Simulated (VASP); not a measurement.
# ScInS3 (R32) in VASP: single point with PBE

Aim: the single point of ScInS3 with PBE.

All numbers are computed with VASP 6.6.1; they aren't measurements. Logs are shortened: lines on timing, memory, paths and dates and some standing lists are left out, and cuts for length are marked.

### Step 1. The cell of the first run

The structure is trigonal, space group R32 (No. 155). The conventional cell has a = 6.573 Å, b = 6.573 Å, c = 10.051 Å, α = 90.00°, β = 90.00°, γ = 120.00°. Within 3.2 Å of Sc (site symmetry 32) lie 3 S at 2.42 Å. In (site symmetry 32) has 6 S at 2.68 Å within 3.5 Å. Within 3.2 Å of S (site symmetry 2) lie 1 Sc at 2.42 Å and 2 In at 2.68 Å.

The cell was generated, and may not be a known phase.

### Step 2. Single point, PBE

INCAR reads:

```
SYSTEM = ScInS3
ALGO     = Normal         ! electronic algorithm
EDIFF    = 1E-6           ! SCF threshold, eV
ENCUT    = 520            ! plane-wave cutoff, eV
GGA      = PE             ! functional
ISIF     = 2              ! what is computed and relaxed
ISMEAR   = 0              ! smearing method
LASPH    = .TRUE.         ! aspherical terms in the spheres
LCHARG   = .FALSE.        ! write CHGCAR
LREAL    = .FALSE.        ! projectors in reciprocal space
LWAVE    = .FALSE.        ! write WAVECAR
NBANDS   = 29             ! bands
NELM     = 60             ! most SCF steps
PREC     = Accurate       ! precision mode
SIGMA    = 0.1            ! smearing width, eV
```

KPOINTS reads:

```
k-points
0
G
  12 12 12
  0 0 0
```

POSCAR reads:

```
ScInS3
1.0
    3.2865874844      1.8975121688      3.3504631341
   -3.2865874844      1.8975121688      3.3504631341
    0.0000000000     -3.7950243377      3.3504631341
Sc In S
1 1 3
Direct
    0.5000000000      0.5000000000      0.5000000000
    0.0000000000      0.0000000000      0.0000000000
    0.5000000000      0.1321704839      0.8678295161
    0.1321704839      0.8678295161      0.5000000000
    0.8678295161      0.5000000000      0.1321704839
```

Potentials or basis: VASP PAW PBE potentials, release 64 (Sc_sv, In_d, S).

Run with:

```console
cat potpaw_PBE.64/Sc_sv/POTCAR potpaw_PBE.64/In_d/POTCAR potpaw_PBE.64/S/POTCAR > POTCAR
mpirun -np 1 vasp_std > vasp.out
```

OUTCAR:

```text
SYSTEM = ScInS3
   EDIFF = 1E-6
   ENCUT = 520
   GGA = PE
   ISIF = 2
   ISMEAR = 0
   LASPH = .TRUE.
   LREAL = .FALSE.
   NELM = 60
   PREC = Accurate

 ion  position               nearest neighbor table
   1  0.500  0.500  0.500-   3 2.42   5 2.42   4 2.42
   2  0.000  0.000  0.000-   3 2.68   5 2.68   5 2.68   3 2.68   4 2.68   4 2.68
   3  0.500  0.132  0.868-   1 2.42   2 2.68   2 2.68
   4  0.132  0.868  0.500-   1 2.42   2 2.68   2 2.68
   5  0.868  0.500  0.132-   1 2.42   2 2.68   2 2.68

  LATTYP: Found a trigonal (rhomboedric) cell.
 ALAT       =     5.0623920173
 COS(alpha) =     0.1570363558

  Lattice vectors:

 A1 = (   3.2865874844,   1.8975121688,   3.3504631341)
 A2 = (  -3.2865874844,   1.8975121688,   3.3504631341)
 A3 = (   0.0000000000,  -3.7950243377,   3.3504631341)

Analysis of symmetry for initial positions (statically):
=====================================================================
 Subroutine PRICEL returns:
 Original cell was already a primitive cell.

 Routine SETGRP: Setting up the symmetry group for a
 trigonal (rhombohedral) supercell.

 Subroutine GETGRP returns: Found  6 space group operations
 (whereof  6 operations were pure point group operations)
 out of a pool of 12 trial point group operations.

The static configuration has the point symmetry D_3 .

Analysis of symmetry for dynamics (positions and initial velocities):
=====================================================================
 Subroutine PRICEL returns:
 Original cell was already a primitive cell.

 Routine SETGRP: Setting up the symmetry group for a
 trigonal (rhombohedral) supercell.

 Subroutine GETGRP returns: Found  6 space group operations
 (whereof  6 operations were pure point group operations)
 out of a pool of 12 trial point group operations.

The dynamic configuration has the point symmetry D_3 .

 Subroutine INISYM returns: Found  6 space group operations
 (whereof  6 operations are pure point group operations),
 and found     1 'primitive' translations

----------------------------------------------------------------------------------------

                                     Primitive cell

  volume of cell :     125.3678

  direct lattice vectors                    reciprocal lattice vectors
     3.286587484  1.897512169  3.350463134     0.152133483  0.087834307  0.099488733
    -3.286587484  1.897512169  3.350463134    -0.152133483  0.087834307  0.099488733
     0.000000000 -3.795024338  3.350463134     0.000000000 -0.175668614  0.099488733

  length of vectors
     5.062392017  5.062392017  5.062392017     0.201884794  0.201884794  0.201884794

  position of ions in fractional coordinates (direct lattice)
     0.500000000  0.500000000  0.500000000
     0.000000000  0.000000000  0.000000000
     0.500000000  0.132170484  0.867829516
     0.132170484  0.867829516  0.500000000
     0.867829516  0.500000000  0.132170484

  ion indices of the primitive-cell ions
   primitive index   ion index
                 1           1
                 2           2
                 3           3
                 4           4
                 5           5

----------------------------------------------------------------------------------------

 KPOINTS: k-points

Automatic generation of k-mesh.
 Grid dimensions read from file:
 generate k-points for:   12   12   12

 Generating k-lattice:

  Cartesian coordinates                     Fractional coordinates (reciprocal lattice)
     0.012677790  0.007319526  0.008290728     0.083333333  0.000000000  0.000000000
    -0.012677790  0.007319526  0.008290728     0.000000000  0.083333333  0.000000000
     0.000000000 -0.014639051  0.008290728    -0.000000000 -0.000000000  0.083333333

  Length of vectors
     0.016823733  0.016823733  0.016823733

  Shift w.r.t. Gamma in fractional coordinates (k-lattice)
     0.000000000  0.000000000  0.000000000

 Subroutine IBZKPT returns following result:
 ===========================================

 Found    189 irreducible k-points:

 Following reciprocal coordinates:
            Coordinates               Weight
  0.000000  0.000000  0.000000      1.000000
  0.083333  0.000000  0.000000      6.000000
  0.166667  0.000000  0.000000      6.000000
  0.250000  0.000000 -0.000000      6.000000
  0.333333  0.000000  0.000000      6.000000
  0.416667  0.000000  0.000000      6.000000
[... 16 lines left out ...]
  0.500000  0.166667  0.000000     12.000000
 -0.416667  0.166667  0.000000     12.000000
 [... further k-points ...]
   k-points           NKPTS =    189   k-points in BZ     NKDIM =    189   number of bands    NBANDS=     29
   number of dos      NEDOS =    301   number of ions     NIONS =      5
   total plane-waves  NPLWV =  64000
   dimension x,y,z NGX =    40 NGY =   40 NGZ =   40
   dimension x,y,z NGXF=    80 NGYF=   80 NGZF=   80
   ions per type =               1   1   3
   NGX,Y,Z   is equivalent  to a cutoff of  13.14, 13.14, 13.14 a.u.
   NGXF,Y,Z  is equivalent  to a cutoff of  26.27, 26.27, 26.27 a.u.
 SYSTEM =  ScInS3
   PREC   = accura    normal or accurate (medium, high low for compatibility)
   ISTART =      0    job   : 0-new  1-cont  2-samecut
   ICHARG =      2    charge: 1-file 2-atom 10-const
   ISPIN  =      1    spin polarized calculation?
   LNONCOLLINEAR =      F non collinear calculations
   LSORBIT =      F    spin-orbit coupling
   LASPH  =      T    aspherical Exc in radial PAW
   ENCUT  =  520.0 eV  38.22 Ry    6.18 a.u.   9.41  9.41  9.41*2*pi/ulx,y,z
   NELM   =     60;   NELMIN=  2; NELMDL= -5     # of ELM steps
   EDIFF  = 0.1E-05   stopping-criterion for ELM
   LREAL  =      F    real-space projection
[... 7 lines left out ...]
   TEBEG  =    0.0;   TEEND  =   0.0 temperature during run
   PSTRESS=    0.0 pullay stress
   NELECT =      42.0000    total number of electrons
   NUPDOWN=      -1.0000    fix difference up-down
   EMIN   =  10.00;   EMAX   =-10.00  energy-range for DOS
   EFERMI =   0.00;   METHOD = LEGACY
   ISMEAR =     0;   SIGMA  =   0.10  broadening in eV -4-tet -1-fermi 0-gaus
   EFERMI_NEDOS =   21; number of points for ismear=-14 and -15
   IALGO  =     38    algorithm
   IMIX   =      4    mixing-type and parameters
     AMIX     =   0.40;   BMIX     =  1.00
     AMIX_MAG =   1.60;   BMIX_MAG =  1.00
  volume/ion in A,a.u.               =      25.07       169.20
  Fermi-wavevector in a.u.,A,eV,Ry     =   1.137006  2.148629 17.589366  1.292782
  Thomas-Fermi vector in A             =   2.273711
   LORBIT       =      0    0 simple, 1 ext, 2 COOP (PROOUT), +10 PAW based schemes
   GGA     = PE    functional components
   LHFCALC =     F    Hartree Fock is set to
   AEXX    =    0.0000 exact exchange contribution
   IVDW    =     0    specifies the selected vdW correction
   LEPSILON=     F    determine dielectric tensor
   LRPA    =     F    only Hartree local field effects (RPA)
 non-spin polarized calculation
 Gauss-broadening in eV      SIGMA  =   0.10
  energy-cutoff  :      520.00
  volume of cell :      125.37
 maximum number of plane-waves:      3433
 NGX is ok and might be reduce to    40

 number of electron      42.0000001 magnetization

 Free energy of the ion-electron system (eV)
  ---------------------------------------------------
  ext. energy  EPLUGINS =         0.00000000
  ---------------------------------------------------
  free energy    TOTEN  =       -24.69814927 eV

  energy without entropy =      -24.69642557  energy(sigma->0) =      -24.69728742

 E-fermi :   3.7338     XC(G=0):  -9.0039

 val. band max:        3.7301593908   @ k =  -0.0833   0.0833   0.0000
 cond. band min:       3.7566593527   @ k =   0.0833   0.0000   0.0000
 fundamental gap:      0.0264999619
 Fermi energy:         3.7338294157

 k-point     1 :       0.0000    0.0000    0.0000
  band No.  band energies     occupation
      1     -46.3245      2.00000
      2     -25.1607      2.00000
      3     -24.8475      2.00000
      4     -24.8475      2.00000
      5     -10.9876      2.00000
      6     -10.9876      2.00000
[... 21 lines left out ...]
     28       8.1474      0.00000
     29       9.1068      0.00000

 k-point     2 :       0.0833    0.0000    0.0000
  band No.  band energies     occupation
      1     -46.3245      2.00000
      2     -25.1607      2.00000
      3     -24.8476      2.00000
      4     -24.8475      2.00000
      5     -10.9881      2.00000
      6     -10.9829      2.00000
[... 21 lines left out ...]
     28       8.1662      0.00000
     29       8.6737      0.00000

 k-point     3 :       0.1667    0.0000    0.0000
  band No.  band energies     occupation
      1     -46.3245      2.00000
      2     -25.1608      2.00000
      3     -24.8478      2.00000
      4     -24.8475      2.00000
      5     -10.9884      2.00000
      6     -10.9710      2.00000
[... 21 lines left out ...]
     28       8.0323      0.00000
     29       8.5853      0.00000

 k-point     4 :       0.2500    0.0000   -0.0000
  band No.  band energies     occupation
      1     -46.3245      2.00000
      2     -25.1609      2.00000
      3     -24.8480      2.00000
      4     -24.8474      2.00000
      5     -10.9887      2.00000
      6     -10.9540      2.00000
[... 21 lines left out ...]
     28       7.8072      0.00000
     29       8.8418      0.00000

 k-point     5 :       0.3333    0.0000    0.0000
  band No.  band energies     occupation
      1     -46.3245      2.00000
      2     -25.1610      2.00000
      3     -24.8483      2.00000
      4     -24.8474      2.00000
      5     -10.9889      2.00000
      6     -10.9352      2.00000
[... 21 lines left out ...]
     28       7.7568      0.00000
     29       9.1904      0.00000
[... 510 lines left out ...]
     28       7.8486      0.00000
     29       9.1658      0.00000

 k-point    22 :       0.4167    0.1667    0.0000
  band No.  band energies     occupation
      1     -46.3244      2.00000
      2     -25.1612      2.00000
      3     -24.8485      2.00000
      4     -24.8475      2.00000
      5     -10.9788      2.00000
      6     -10.9168      2.00000
[... 21 lines left out ...]
     28       8.0501      0.00000
     29       8.9725      0.00000

 k-point    23 :       0.5000    0.1667    0.0000
  band No.  band energies     occupation
      1     -46.3244      2.00000
      2     -25.1612      2.00000
      3     -24.8485      2.00000
      4     -24.8475      2.00000
      5     -10.9791      2.00000
      6     -10.9060      2.00000
[... 21 lines left out ...]
     28       8.2260      0.00000
     29       8.6726      0.00000

 k-point    24 :      -0.4167    0.1667    0.0000
  band No.  band energies     occupation
      1     -46.3244      2.00000
      2     -25.1611      2.00000
      3     -24.8485      2.00000
      4     -24.8475      2.00000
      5     -10.9793      2.00000
      6     -10.9097      2.00000
[... 21 lines left out ...]
     28       7.9211      0.00000
     29       8.9143      0.00000

 [... further k-points ...]
[... 5 lines left out ...]
  --------------------------------------------------------------------------------------
  -------------------------------------------------------------------------------------
  Total        0.0604044      0.0604044     -0.0493059      0.0000000      0.0000000      0.0000000
  in kB        0.7719573      0.7719573     -0.6301201      0.0000000      0.0000000      0.0000000
  external PRESSURE =       0.3045982 kB  Pullay stress =       0.0000000 kB

 VOLUME and BASIS-vectors are now :
 -----------------------------------------------------------------------------
  energy-cutoff  :      520.00
  volume of cell :      125.37
      direct lattice vectors                 reciprocal lattice vectors
     3.286587484  1.897512169  3.350463134     0.152133483  0.087834307  0.099488733
    -3.286587484  1.897512169  3.350463134    -0.152133483  0.087834307  0.099488733
     0.000000000 -3.795024338  3.350463134     0.000000000 -0.175668614  0.099488733

 POSITION                                       TOTAL-FORCE (eV/Angst)
 -----------------------------------------------------------------------------------
      0.00000     -0.00000      5.02569         0.000000     -0.000000     -0.000000
      0.00000      0.00000      0.00000         0.000000      0.000000     -0.000000
      1.20890     -2.09388      5.02569         0.012981     -0.022484     -0.000000
     -2.41781     -0.00000      5.02569        -0.025963     -0.000000      0.000000
      1.20890      2.09388      5.02569         0.012981      0.022484     -0.000000
 -----------------------------------------------------------------------------------
    total drift:                               -0.000000      0.000000      0.000000

  FREE ENERGIE OF THE ION-ELECTRON SYSTEM (eV)
  ---------------------------------------------------
  free  energy   TOTEN  =       -24.6981492684 eV

  energy  without entropy=      -24.6964255746  energy(sigma->0) =      -24.69728742
```

Wall time 8.1 min (1 thread of Intel Xeon Platinum 8559C (Emerald Rapids), shared host); peak memory 0.73 GiB.

What came out:

```
Free energy            : -24.6981 eV
Pressure               : 0.0 GPa
Largest force          : 0.026 eV/Å
Band gap on the k mesh : zero (bands 21 and 22 overlap by 0.02 eV)
```

Forces on the atoms (eV/Å):
```
Sc   0.000  0.000  0.000
In   0.000  0.000  0.000
S    0.013 -0.022  0.000
S   -0.026  0.000  0.000
S    0.013  0.022  0.000
```

Caveat: semilocal functionals underestimate gaps, and a narrow one can read as zero; spin-orbit coupling is left out, which moves the levels of the heavy elements.

The gap in the log of VASP goes by the Fermi energy; the results here count the filled bands.